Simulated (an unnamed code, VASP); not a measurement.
## Two plane-wave programs on H3W8C3S16

```xyz
60
Lattice="12.6120 0.0000 0.0000 -6.3060 10.9223 0.0000 0.0000 0.0000 18.6400" Properties=species:S:1:pos:R:3 pbc="T T T"
W     0.0082    0.0055    4.0669
W    -1.5691    2.7363    4.0686
W    -3.1451    5.4668    4.0669
W    -4.7222    8.1966    4.0680
W     3.1607    0.0059    4.0708
W     1.5849    2.7360    4.0668
W     0.0076    5.4669    4.0668
W    -1.5685    8.1969    4.0707
W     6.3140    0.0059    4.0707
W     4.7374    2.7366    4.0679
W     3.1610    5.4661    4.0613
W     1.5845    8.1969    4.0678
W     9.4667    0.0060    4.0668
W     7.8905    2.7362    4.0669
W     6.3143    5.4667    4.0614
W     4.7381    8.1970    4.0613
S     1.5832    0.9165    5.6439
S     1.5857    0.9151    2.4935
S     0.0088    3.6467    5.6423
S     0.0073    3.6458    2.4933
S    -1.5687    6.3754    5.6438
S    -1.5688    6.3782    2.4935
S    -3.1469    9.1064    5.6449
S    -3.1443    9.1079    2.4960
S     4.7374    0.9178    5.6452
S     4.7373    0.9148    2.4956
S     3.1605    3.6495    5.6406
S     3.1613    3.6434    2.4900
S     1.5871    6.3745    5.6400
S     1.5823    6.3782    2.4904
S     0.0095    9.1067    5.6451
S     0.0068    9.1082    2.4957
S     7.8914    0.9166    5.6438
S     7.8890    0.9154    2.4935
S     6.3144    3.6497    5.6403
S     6.3137    3.6437    2.4905
S     4.7375    6.3765    5.6257
S     4.7376    6.3765    2.4842
S     3.1643    9.1062    5.6396
S     3.1587    9.1086    2.4909
S    11.0435    0.9148    5.6426
S    11.0436    0.9165    2.4931
S     9.4659    3.6470    5.6429
S     9.4673    3.6462    2.4928
S     7.8879    6.3746    5.6406
S     7.8928    6.3783    2.4902
S     6.3110    9.1063    5.6405
S     6.3167    9.1087    2.4902
C     4.7512    7.7744    8.7370
C     5.9536    7.0626    8.7364
C     5.9385    5.6655    8.7371
C     4.7209    4.9800    8.7363
C     3.5185    5.6914    8.7367
C     3.5339    7.0886    8.7363
H     4.7624    8.8649    8.7222
H     6.9037    7.5980    8.7222
H     6.8769    5.1099    8.7225
H     4.7104    3.8894    8.7220
H     2.5680    5.1568    8.7219
H     2.5950    7.6435    8.7217
```

Alike in both runs: task single point; functional PBEsol; k mesh 1 × 1 × 1; occupations gaussian, width 0.03 eV; no spin polarisation.

|  | VASP | unnamed code |
| --- | --- | --- |
| version | VASP 6.6.1 | unnamed code |
| potentials or method | VASP PAW PBE potentials, release 64 (W_sv, S, C, H) | scalar-relativistic, plane waves, PAW |
| plane-wave cutoff (eV) | 520 | 420 |
| valence electrons in the cell | 446 | 446 |

```tsv
	VASP	unnamed code	unnamed code less VASP
rms of the force components (eV/Å)	0.122	0.131	+0.0095
```

VASP's potentials were made for PBE, not for PBEsol.

Neither program's run includes spin-orbit coupling.

How long it took:

|  | VASP | unnamed code |
| --- | --- | --- |
| wall time | not given | 11 s |
| run on | 1 core | 8 threads |
| processor | AMD EPYC 7R43 (Zen 3) | Arm Neoverse V2 |
| launch command | `mpirun -np 1 vasp_gam > vasp.out` | `dft run input.yaml --threads 8 --pin off --max-ram 15360MiB --backend cpu --events-out ev --progress --plain --runs-dir out` |

Each time is that of a single run on a host shared with other jobs, which can slow it. A time includes anything else that the run computed. The unnamed code was a development build. These times show the scale of the cost.
